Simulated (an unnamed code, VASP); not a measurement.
Ga2O3 in VASP and in the unnamed code

```xyz
10
Lattice="6.2274 -1.5418 0.0115 6.2274 1.5418 0.0115 -1.4027 0.0000 5.7077" Properties=species:S:1:pos:R:3 pbc="T T T"
Ga    0.0051    0.0000    4.5381
Ga   11.0471    0.0000    1.1926
Ga    7.7608    0.0000    1.8085
Ga    3.2913    0.0000    3.9222
O     1.8830    0.0000    0.6271
O     9.1691    0.0000    5.1036
O     1.3718    0.0000    3.2252
O     9.6804    0.0000    2.5055
O     5.8178    0.0000    1.4765
O     5.2343    0.0000    4.2542
```

Alike in both runs: functional PBE; k mesh 10 × 10 × 6; occupations gaussian, width 0.02 eV; no spin polarisation.

The unnamed code relaxed the structure, and its values are those at the end. VASP's run is a single point on that final structure, the one shown.

|  | VASP | unnamed code |
| --- | --- | --- |
| version | VASP 6.6.1 | unnamed code |
| potentials or method | VASP PAW PBE potentials, release 64 (Ga_d, O) | scalar-relativistic, plane waves, PAW |
| plane-wave cutoff (eV) | 520 | 420 |
| valence electrons in the cell | 88 | 88 |

```csv
,VASP,unnamed code,unnamed code less VASP
gap on the k mesh at the Fermi level (eV),1.99,2.01,+0.017
least direct gap on the mesh (eV),2.02,2.03,+0.015
pressure (GPa),0.6,0.0,-0.56
rms of the force components (eV/Å),0.008,0.001,-0.0073
```

Cost of the runs:

|  | VASP | unnamed code |
| --- | --- | --- |
| wall time | not given | 51 s |
| run on | 2 cores (one MPI rank each) | 8 threads |
| processor | AMD EPYC 9R14 (Zen 4) | Arm Neoverse V1 |
| launch command | `mpirun -np 2 vasp_std > vasp.out` | `dft run input.yaml --threads 8 --pin off --max-ram 22528MiB --backend cpu --events-out ev --progress --plain --runs-dir out` |

Each run was timed once on a shared host, so it is rough. The unnamed code's time covers its whole relaxation, of 6 steps. The unnamed code was a development build.
